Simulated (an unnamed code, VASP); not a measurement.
**Two plane-wave programs on SnSe2**

```xyz
3
Lattice="3.5190 0.0000 0.0000 -1.7595 3.0475 0.0000 0.0000 0.0000 7.7702" Properties=species:S:1:pos:R:3 pbc="T T T"
Sn    0.0000    0.0000    0.0000
Se    0.0000    2.0317    1.8747
Se    1.7595    1.0158    5.8954
```

Alike in both runs: task single point; functional r2SCAN; k mesh 12 × 12 × 6; occupations gaussian, width 0.05 eV; no spin polarisation.

```csv
,VASP,unnamed code
version,VASP 6.6.1,unnamed code
potentials or method,"VASP PAW PBE potentials, release 64 (Sn_d, Se)","scalar-relativistic, plane waves, PAW"
plane-wave cutoff (eV),520,500
valence electrons in the cell,26,46
```

VASP gave:

```
gap on the k mesh at the Fermi level (eV)                     : none
pressure (GPa)                                                : 1.8
traceless stress, the component that is largest in VASP (GPa) : -15.25
rms of the force components (eV/Å)                            : 0.823
```

Which values does the unnamed code return?

gap on the k mesh at the Fermi level (eV): none; pressure (GPa): 1.7; traceless stress, the component that is largest in VASP (GPa): -15.25; rms of the force components (eV/Å): 0.829.

VASP's potentials were made for PBE, not for r2SCAN. Atom by atom the forces differ by 0.005 eV/Å (rms over components). A gap of «none» marks a metal or a gap that the smearing closes. VASP's potentials hold 26 valence electrons a cell and the unnamed code's 46, so a difference there can come from the potentials and not from the codes.

Time and hardware:

- unnamed code: 31 s of wall time on 1 thread of an Arm Neoverse V2, started by `dft run input.yaml --threads 1 --pin off --max-ram 2560MiB --backend cpu --events-out ev --progress --plain --runs-dir out`.

Each run was timed once on a shared host, so it is rough. A run may also have computed things that aren't shown. The unnamed code was a development build.
